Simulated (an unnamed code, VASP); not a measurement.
**One calculation of Rb2As, two programs**

```
Rb As
1.0
     5.82064    0.00000    0.00000
    -2.91032    5.04082    0.00000
     0.00000    0.00000    3.51429
Rb As
2 1
Direct
  0.33333 0.66667 0.50000
  0.66667 0.33333 0.50000
  0.00000 0.00000 0.00000
```

Alike in both runs: task relaxation of cell and atoms; functional PBE; k mesh 12 × 12 × 14; occupations gaussian, width 0.1 eV; no spin polarisation.

```csv
,VASP,unnamed code
version,VASP 6.6.1,unnamed code
potentials or method,"VASP PAW PBE potentials, release 64 (Rb_sv, As)","scalar-relativistic, plane waves, PAW"
plane-wave cutoff (eV),600,420
valence electrons in the cell,23,33
```

The unnamed code gave:

- gap on the k mesh at the Fermi level, each at its own relaxed structure (eV): none
- relaxed volume (Å³/atom): 34.38
- relaxed length of the cell vector where the two differ most in proportion (Å): 3.543

Problem. Estimate VASP's values.

Solution. gap on the k mesh at the Fermi level, each at its own relaxed structure (eV): none; relaxed volume (Å³/atom): 34.49; relaxed length of the cell vector where the two differ most in proportion (Å): 3.548.

A gap of «none» marks a metal or a gap that the smearing closes. VASP's potentials hold 23 valence electrons a cell and the unnamed code's 33, so a difference there can come from the potentials and not from the codes.

How long it took:

|  | VASP | unnamed code |
| --- | --- | --- |
| wall time | not given | 34 s |
| run on | 1 core | 1 thread |
| processor | Intel Xeon 6975P-C (Granite Rapids) | Intel Xeon 6975P-C (Granite Rapids) |
| launch command | `mpirun -np 1 vasp_std > vasp.out` | `dft run input.yaml --threads 1 --pin off --max-ram 2560MiB --backend cpu --events-out ev --progress --plain --runs-dir out` |

Each run was timed once on a host shared with other jobs, which can slow it. The unnamed code's time covers its whole relaxation, of 4 steps. The unnamed code was a development build. These times show the scale of the cost.
